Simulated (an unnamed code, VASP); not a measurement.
Si2Ni: VASP beside the unnamed code

Contents of INCAR:

```
SYSTEM = Si2Ni
PREC = Accurate
ENCUT = 520
EDIFF = 1E-6
ISMEAR = 0
SIGMA = 0.15
LREAL = .False.
LASPH = .True.
NELM = 80
ALGO = Normal
ISIF = 2
LWAVE = .False.
LCHARG = .False.
GGA = CA
NBANDS = 16
```

Contents of KPOINTS:

```
regular mesh
0
Gamma
  14 14 14
  0 0 0
```

The input POSCAR:

```
Si2Ni
1.0
    0.0000000000      2.7784916684      2.7784916684
    2.7784916684      0.0000000000      2.7784916684
    2.7784916684      2.7784916684      0.0000000000
Si Ni
2 1
Direct
    0.2500000000      0.2500000000      0.2500000000
    0.7500000000      0.7500000000      0.7500000000
    0.0000000000      0.0000000000      0.0000000000
```

Input for the unnamed code:

```yaml
crystal:
  lattice:
    - [0.0, 2.7784916684, 2.7784916684]
    - [2.7784916684, 0.0, 2.7784916684]
    - [2.7784916684, 2.7784916684, 0.0]
  atoms:
    - { symbol: Si, position: [0.25, 0.25, 0.25] }
    - { symbol: Si, position: [0.75, 0.75, 0.75] }
    - { symbol: Ni, position: [0.0, 0.0, 0.0] }
basis:
  ecutwfc: 520.0
kpoints:
  mp_grid: { grid: [14, 14, 14] }
hamiltonian:
  xc: lda
  pseudopotentials: { kind: paw, paw: { folder: soft_1 } }
scf:
  occupations: { method: gaussian, width: 0.15 }
  lower_state_search: "off"
output:
  forces: true
  stress: true
  eigenvalues: true
```

Alike in both runs: task single point; functional LDA; k mesh 14 × 14 × 14; occupations gaussian, width 0.15 eV; no spin polarisation.

|  | VASP | unnamed code |
| --- | --- | --- |
| version | VASP 6.6.1 | unnamed code |
| potentials or method | VASP PAW LDA potentials, release 64 (Si, Ni), cutoff 520 eV | scalar-relativistic, plane waves, PAW |
| valence electrons in the cell | 18 | 26 |

VASP gave:

```
gap on the k mesh at the Fermi level (eV) : none
pressure (GPa)                            : -14.5
```

Task: Which values does the unnamed code return?

Result: gap on the k mesh at the Fermi level (eV): none; pressure (GPa): -14.7.

LDA's correlation is that of Perdew and Zunger in VASP and of Perdew and Wang (1992) in the unnamed code. A gap of «none» marks a metal or a gap that the smearing closes. VASP's potentials hold 18 valence electrons a cell and the unnamed code's 26, so a difference there can come from the potentials and not from the codes.

How long it took:

- unnamed code: 6.2 s of wall time on 2 threads of an Arm Neoverse N1, started by `dft run input.yaml --threads 2 --pin off --max-ram 4096MiB --backend cpu --events-out ev --progress --plain --runs-dir out`.

Each run was timed once on a host shared with other jobs, which can slow it. A run may also have computed things that aren't shown. The unnamed code was a development build. These times show the scale of the cost.
